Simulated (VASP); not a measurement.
# InGaAs2 (an interface model) in VASP: single point with PBEsol

Aim: the single point of InGaAs2 (an interface model) with PBEsol.

Everything below comes from runs of VASP 6.6.1. Logs are shortened: lines on timing, memory, paths and dates and some standing lists are left out, and cuts for length are marked.

### 1 The cell of the first run

The cell holds layers of an interface, 4 atoms: a = 4.002 Å, b = 5.660 Å, c = 4.274 Å, α = 90.00°, β = 90.00°, γ = 90.00°.

### 2 Single point, PBEsol

INCAR

```
SYSTEM = InGaAs2
PREC = Accurate
ENCUT = 400
EDIFF = 1E-6
ISMEAR = -1
SIGMA = 0.05
LREAL = .FALSE.
LASPH = .TRUE.
NELM = 120
ALGO = Normal
ISIF = 2
LWAVE = .FALSE.
LCHARG = .TRUE.
GGA = PS
LELF = .TRUE.
LVHAR = .TRUE.
NBANDS = 26
GGA_COMPAT = .FALSE.
```

KPOINTS

```
Automatic mesh
0
G
  6 4 6
  0 0 0
```

POSCAR

```
InGaAs2
1.0
    2.8300000000     -2.8300000000      0.0000000000
    0.0000000000      0.0000000000      5.6600000000
   -3.0220967417     -3.0220967417      0.0000000000
Ga As In
1 2 1
Direct
    0.0000000000      0.0053410000      0.9855540000
    0.0000000000      0.2229660000      0.4852580000
    0.5000000000      0.7648500000      0.9837160000
    0.5000000000      0.5068430000      0.4835020000
```

Potentials or basis: VASP PAW PBE potentials, release 64 (Ga_d, As, In_d).

Launch:

```bash
> cat potpaw_PBE.64/Ga_d/POTCAR potpaw_PBE.64/As/POTCAR potpaw_PBE.64/In_d/POTCAR > POTCAR
> mpirun -np 1 vasp_std > vasp.out
```

OUTCAR:

```text
SYSTEM = InGaAs2
   PREC = Accurate
   ENCUT = 400
   EDIFF = 1E-6
   ISMEAR = -1
   LREAL = .FALSE.
   LASPH = .TRUE.
   NELM = 120
   ISIF = 2
   GGA = PS

 ion  position               nearest neighbor table
   1  0.000  0.005  0.986-   3 2.42   3 2.42   2 2.47   2 2.47
   2  0.000  0.223  0.485-   1 2.47   1 2.47   4 2.57   4 2.57
   3  0.500  0.765  0.984-   1 2.42   1 2.42   4 2.59   4 2.59
   4  0.500  0.507  0.484-   2 2.57   2 2.57   3 2.59   3 2.59

  LATTYP: Found a simple orthorhombic cell.
 ALAT       =     4.0022243815
 B/A-ratio  =     1.0678787073
 C/A-ratio  =     1.4142135624

  Lattice vectors:

 A1 = (  -2.8300000000,   2.8300000000,   0.0000000000)
 A2 = (  -3.0220967417,  -3.0220967417,   0.0000000000)
 A3 = (   0.0000000000,   0.0000000000,   5.6600000000)

Analysis of symmetry for initial positions (statically):
=====================================================================
 Subroutine PRICEL returns:
 Original cell was already a primitive cell.

 Routine SETGRP: Setting up the symmetry group for a
 simple orthorhombic supercell.

 Subroutine GETGRP returns: Found  2 space group operations
 (whereof  2 operations were pure point group operations)
 out of a pool of  8 trial point group operations.

The static configuration has the point symmetry C_1h.

Analysis of symmetry for dynamics (positions and initial velocities):
=====================================================================
 Subroutine PRICEL returns:
 Original cell was already a primitive cell.

 Routine SETGRP: Setting up the symmetry group for a
 simple orthorhombic supercell.

 Subroutine GETGRP returns: Found  2 space group operations
 (whereof  2 operations were pure point group operations)
 out of a pool of  8 trial point group operations.

The dynamic configuration has the point symmetry C_1h.

 Subroutine INISYM returns: Found  2 space group operations
 (whereof  2 operations are pure point group operations),
 and found     1 'primitive' translations

----------------------------------------------------------------------------------------

                                     Primitive cell

  volume of cell :      96.8147

  direct lattice vectors                    reciprocal lattice vectors
     2.830000000 -2.830000000  0.000000000     0.176678445 -0.176678445  0.000000000
     0.000000000  0.000000000  5.660000000     0.000000000  0.000000000  0.176678445
    -3.022096742 -3.022096742  0.000000000    -0.165448046 -0.165448046  0.000000000

  length of vectors
     4.002224382  5.660000000  4.273890199     0.249861053  0.176678445  0.233978870

  position of ions in fractional coordinates (direct lattice)
     0.000000000  0.005341000  0.985554000
     0.000000000  0.222966000  0.485258000
     0.500000000  0.764850000  0.983716000
     0.500000000  0.506843000  0.483502000

  ion indices of the primitive-cell ions
   primitive index   ion index
                 1           1
                 2           2
                 3           3
                 4           4

----------------------------------------------------------------------------------------

 KPOINTS: Automatic mesh

Automatic generation of k-mesh.
 Grid dimensions read from file:
 generate k-points for:    6    4    6

 Generating k-lattice:

  Cartesian coordinates                     Fractional coordinates (reciprocal lattice)
     0.029446408 -0.029446408  0.000000000     0.166666667  0.000000000  0.000000000
     0.000000000  0.000000000  0.044169611     0.000000000  0.250000000  0.000000000
    -0.027574674 -0.027574674  0.000000000     0.000000000  0.000000000  0.166666667

  Length of vectors
     0.041643509  0.044169611  0.038996478

  Shift w.r.t. Gamma in fractional coordinates (k-lattice)
     0.000000000  0.000000000  0.000000000

 Subroutine IBZKPT returns following result:
 ===========================================

 Found     56 irreducible k-points:

 Following reciprocal coordinates:
            Coordinates               Weight
  0.000000  0.000000  0.000000      1.000000
  0.166667  0.000000  0.000000      2.000000
  0.333333  0.000000  0.000000      2.000000
  0.500000  0.000000  0.000000      1.000000
  0.000000  0.250000  0.000000      2.000000
  0.166667  0.250000  0.000000      4.000000
[... 16 lines left out ...]
  0.500000  0.250000  0.166667      2.000000
  0.500000 -0.250000  0.166667      2.000000
 [... further k-points ...]
   k-points           NKPTS =     56   k-points in BZ     NKDIM =     56   number of bands    NBANDS=     26
   number of dos      NEDOS =    301   number of ions     NIONS =      4
   total plane-waves  NPLWV =  31360
   dimension x,y,z NGX =    28 NGY =   40 NGZ =   28
   dimension x,y,z NGXF=    56 NGYF=   80 NGZF=   56
   ions per type =               1   2   1
   NGX,Y,Z   is equivalent  to a cutoff of  11.63, 11.75, 10.89 a.u.
   NGXF,Y,Z  is equivalent  to a cutoff of  23.26, 23.50, 21.78 a.u.
 SYSTEM =  InGaAs2
   PREC   = accura    normal or accurate (medium, high low for compatibility)
   ISTART =      0    job   : 0-new  1-cont  2-samecut
   ICHARG =      2    charge: 1-file 2-atom 10-const
   ISPIN  =      1    spin polarized calculation?
   LNONCOLLINEAR =      F non collinear calculations
   LSORBIT =      F    spin-orbit coupling
   LASPH  =      T    aspherical Exc in radial PAW
   ENCUT  =  400.0 eV  29.40 Ry    5.42 a.u.   6.53  9.23  6.97*2*pi/ulx,y,z
   NELM   =    120;   NELMIN=  2; NELMDL= -5     # of ELM steps
   EDIFF  = 0.1E-05   stopping-criterion for ELM
   LREAL  =      F    real-space projection
   EDIFFG = 0.1E-04   stopping-criterion for IOM
   NSW    =      0    number of steps for IOM
   IBRION =     -1    ionic relax: 0-MD 1-quasi-New 2-CG
   NFREE  =      0    steps in history (QN), initial steepest desc. (CG)
   ISIF   =      2    stress and relaxation
   ISYM   =      2    0-nonsym 1-usesym 2-fastsym
   POTIM  = 0.5000    time-step for ionic-motion
   TEBEG  =    0.0;   TEEND  =   0.0 temperature during run
   PSTRESS=    0.0 pullay stress
   NELECT =      36.0000    total number of electrons
   NUPDOWN=      -1.0000    fix difference up-down
   EMIN   =  10.00;   EMAX   =-10.00  energy-range for DOS
   EFERMI =   0.00;   METHOD = LEGACY
   ISMEAR =    -1;   SIGMA  =   0.05  broadening in eV -4-tet -1-fermi 0-gaus
   EFERMI_NEDOS =   21; number of points for ismear=-14 and -15
   IALGO  =     38    algorithm
   IMIX   =      4    mixing-type and parameters
     AMIX     =   0.40;   BMIX     =  1.00
     AMIX_MAG =   1.60;   BMIX_MAG =  1.00
  volume/ion in A,a.u.               =      24.20       163.33
  Fermi-wavevector in a.u.,A,eV,Ry     =   1.177232  2.224645 18.855965  1.385874
  Thomas-Fermi vector in A             =   2.313582
   LORBIT       =      0    0 simple, 1 ext, 2 COOP (PROOUT), +10 PAW based schemes
   GGA     = PS    functional components
   LHFCALC =     F    Hartree Fock is set to
   AEXX    =    0.0000 exact exchange contribution
   IVDW    =     0    specifies the selected vdW correction
   LEPSILON=     F    determine dielectric tensor
   LRPA    =     F    only Hartree local field effects (RPA)
 non-spin polarized calculation
  energy-cutoff  :      400.00
  volume of cell :       96.81
 maximum number of plane-waves:      1784
 NGX is ok and might be reduce to    28
   NGX = 13   NGY = 19   NGZ = 13

 number of electron      36.0000015 magnetization

 Free energy of the ion-electron system (eV)
  ---------------------------------------------------
  ext. energy  EPLUGINS =         0.00000000
  ---------------------------------------------------
  free energy    TOTEN  =       -17.37268489 eV

  energy without entropy =      -17.37100182  energy(sigma->0) =      -17.37184336

 E-fermi :   4.7046     XC(G=0):  -9.6833

 val. band max:        4.6469688878   @ k =   0.0000   0.0000   0.0000
 cond. band min:       4.7455961863   @ k =   0.0000   0.0000   0.0000
 fundamental gap:      0.0986272985
 Fermi energy:         4.7045677316

 k-point     1 :       0.0000    0.0000    0.0000
  band No.  band energies     occupation
      1     -10.4563      2.00000
      2     -10.3754      2.00000
      3     -10.3674      2.00000
      4     -10.3373      2.00000
      5     -10.2894      2.00000
      6     -10.0103      2.00000
[... 18 lines left out ...]
     25      11.9533      0.00000
     26      14.0855      0.00000

 k-point     2 :       0.1667    0.0000    0.0000
  band No.  band energies     occupation
      1     -10.4521      2.00000
      2     -10.3864      2.00000
      3     -10.3661      2.00000
      4     -10.3320      2.00000
      5     -10.2920      2.00000
      6      -9.9993      2.00000
[... 18 lines left out ...]
     25      12.4340      0.00000
     26      12.7304      0.00000

 k-point     3 :       0.3333    0.0000    0.0000
  band No.  band energies     occupation
      1     -10.4477      2.00000
      2     -10.4036      2.00000
      3     -10.3637      2.00000
      4     -10.3225      2.00000
      5     -10.2972      2.00000
      6      -9.9957      2.00000
[... 18 lines left out ...]
     25      11.2884      0.00000
     26      11.7137      0.00000

 k-point     4 :       0.5000    0.0000    0.0000
  band No.  band energies     occupation
      1     -10.4487      2.00000
      2     -10.4090      2.00000
      3     -10.3626      2.00000
      4     -10.3178      2.00000
      5     -10.2999      2.00000
      6     -10.0073      2.00000
[... 18 lines left out ...]
     25      10.2051      0.00000
     26      10.4035      0.00000
[... 496 lines left out ...]
      1     -10.4472      2.00000
      2     -10.4064      2.00000
      3     -10.3624      2.00000
      4     -10.3218      2.00000
      5     -10.2999      2.00000
      6      -9.9976      2.00000
[... 18 lines left out ...]
     25      10.8296      0.00000
     26      12.1733      0.00000

 k-point    23 :       0.5000    0.2500    0.1667
  band No.  band energies     occupation
      1     -10.4521      2.00000
      2     -10.4106      2.00000
      3     -10.3605      2.00000
      4     -10.3173      2.00000
      5     -10.3029      2.00000
      6     -10.0066      2.00000
[... 18 lines left out ...]
     25      10.6672      0.00000
     26      11.0094      0.00000

 k-point    24 :       0.5000   -0.2500    0.1667
  band No.  band energies     occupation
      1     -10.4520      2.00000
      2     -10.4107      2.00000
      3     -10.3605      2.00000
      4     -10.3173      2.00000
      5     -10.3029      2.00000
      6     -10.0066      2.00000
[... 18 lines left out ...]
     25      10.6777      0.00000
     26      10.9957      0.00000

 [... further k-points ...]

------------------------ aborting loop because EDIFF is reached ----------------------------------------

  FORCE on cell =-STRESS in cart. coord.  units (eV):
  Direction    XX          YY          ZZ          XY          YZ          ZX
  --------------------------------------------------------------------------------------
  -------------------------------------------------------------------------------------
  Total        1.6433748      1.6433748      2.4411996     -1.6238621      0.0046108      0.0046108
  in kB       27.1960595     27.1960595     40.3991895    -26.8731447      0.0763039      0.0763043
  external PRESSURE =      31.5971028 kB  Pullay stress =       0.0000000 kB

 VOLUME and BASIS-vectors are now :
 -----------------------------------------------------------------------------
  energy-cutoff  :      400.00
  volume of cell :       96.81
      direct lattice vectors                 reciprocal lattice vectors
     2.830000000 -2.830000000  0.000000000     0.176678445 -0.176678445  0.000000000
     0.000000000  0.000000000  5.660000000     0.000000000  0.000000000  0.176678445
    -3.022096742 -3.022096742  0.000000000    -0.165448046 -0.165448046  0.000000000

 POSITION                                       TOTAL-FORCE (eV/Angst)
 -----------------------------------------------------------------------------------
     -2.97844     -2.97844      0.03023         0.005897      0.005897      0.005947
     -1.46650     -1.46650      1.26199        -0.001871     -0.001871     -0.001605
     -1.55788     -4.38788      4.32905        -0.000905     -0.000905     -0.003237
     -0.04619     -2.87619      2.86873        -0.003121     -0.003121     -0.001105
 -----------------------------------------------------------------------------------
    total drift:                                0.000529      0.000529      0.000260

  FREE ENERGIE OF THE ION-ELECTRON SYSTEM (eV)
  ---------------------------------------------------
  free  energy   TOTEN  =       -17.3726848932 eV

  energy  without entropy=      -17.3710018218  energy(sigma->0) =      -17.37184336
```

Wall time 87 s (1 thread of Intel Xeon 6975P-C, shared host); peak memory 0.24 GiB.

Results:

* Free energy: -17.3727 eV
* Pressure: 3.2 GPa
* Largest force: 0.010 eV/Å
* Band gap on the k mesh: 0.10 eV, direct

Forces on the atoms (eV/Å):
```
Ga   0.006  0.006  0.006
As  -0.002 -0.002 -0.002
As  -0.001 -0.001 -0.003
In  -0.003 -0.003 -0.001
```

Caveat: the PAW data sets were made with another functional, which shifts forces and pressure a little; spin-orbit coupling is left out, which moves the levels of the heavy elements.
